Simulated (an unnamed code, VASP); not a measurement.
# Na2I in VASP and in the unnamed code

The input INCAR:

```
SYSTEM = Na2I
PREC     = Accurate       ! precision mode
ENCUT    = 520            ! plane-wave cutoff, eV
EDIFF    = 1E-7           ! SCF threshold, eV
ISMEAR   = 0              ! smearing method
SIGMA    = 0.1            ! smearing width, eV
LREAL    = .False.        ! projectors in reciprocal space
LASPH    = .True.         ! aspherical terms in the spheres
NELM     = 80             ! most SCF steps
ALGO     = Normal         ! electronic algorithm
ISIF     = 2              ! what is computed and relaxed
LWAVE    = .False.        ! write WAVECAR
LCHARG   = .True.         ! write CHGCAR
GGA      = PE             ! functional
LELF     = .True.         ! ELF
LVHAR    = .True.       
NBANDS   = 30             ! bands
```

The input KPOINTS:

```
Automatic mesh
0
Gamma
  6 6 2
  0 0 0
```

File POSCAR:

```
Na2I
1.0
    3.9096117700      0.0000000000      0.0000000000
   -1.9548058800      3.3858231100      0.0000000000
    0.0000000000      0.0000000000     13.2584171700
Na I
4 2
Direct
    0.3333333300      0.6666666700      0.3907000100
    0.6666666700      0.3333333300      0.8907000100
    0.3333333300      0.6666666700      0.1092999900
    0.6666666700      0.3333333300      0.6092999900
    0.0000000000      0.0000000000      0.2500000000
    0.0000000000      0.0000000000      0.7500000000
```

Input for the unnamed code:

```yaml
crystal:
  lattice:
    - [3.90961177, 0.0, 0.0]
    - [-1.95480588, 3.38582311, 0.0]
    - [0.0, 0.0, 13.25841717]
  atoms:
    - { symbol: Na, position: [0.33333333, 0.66666667, 0.39070001] }
    - { symbol: Na, position: [0.66666667, 0.33333333, 0.89070001] }
    - { symbol: Na, position: [0.33333333, 0.66666667, 0.10929999] }
    - { symbol: Na, position: [0.66666667, 0.33333333, 0.60929999] }
    - { symbol: I, position: [0.0, 0.0, 0.25] }
    - { symbol: I, position: [0.0, 0.0, 0.75] }
basis:
  ecutwfc: 420
kpoints:
  mp_grid: { grid: [6, 6, 2] }
hamiltonian:
  xc: pbe
scf:
  occupations: { method: gaussian, width: 0.1 }
  lower_state_search: "off"
output:
  forces: true
  stress: true
  eigenvalues: true
```

Alike in both runs: task single point; functional PBE; k mesh 6 × 6 × 2; occupations gaussian, width 0.1 eV; no spin polarisation.

|  | VASP | unnamed code |
| --- | --- | --- |
| version | VASP 6.6.1 | unnamed code |
| potentials or method | VASP PAW PBE potentials, release 64 (Na_pv, I) | scalar-relativistic, plane waves, PAW |
| plane-wave cutoff (eV) | 520 | 420 |
| valence electrons in the cell | 42 | 70 |

```csv
,VASP,unnamed code,unnamed code less VASP
gap on the k mesh at the Fermi level (eV),none,none,-
pressure (GPa),7.0,6.9,-0.04
"traceless stress, the component that is largest in VASP (GPa)",0.56,0.55,-0.006
rms of the force components (eV/Å),0.290,0.288,-0.0028
```

Atom by atom the forces differ by 0.003 eV/Å (rms over components). A gap of «none» marks a metal or a gap that the smearing closes. The functional is the same, so the differences come from potentials, cutoffs and numerics. VASP's potentials hold 42 valence electrons a cell and the unnamed code's 70, so a difference there can come from the potentials and not from the codes.

Spin-orbit coupling is off throughout.

Cost of the runs:

- unnamed code: 5.9 s of wall time on 1 thread of an Arm Neoverse V1, started by `dft run input.yaml --threads 1 --pin off --max-ram 2048MiB --backend cpu --events-out ev --progress --plain --runs-dir out`.

Each run was timed once on a host shared with other jobs, which can slow it. A time includes anything else that the run computed. The unnamed code was a development build. These times show the scale of the cost.
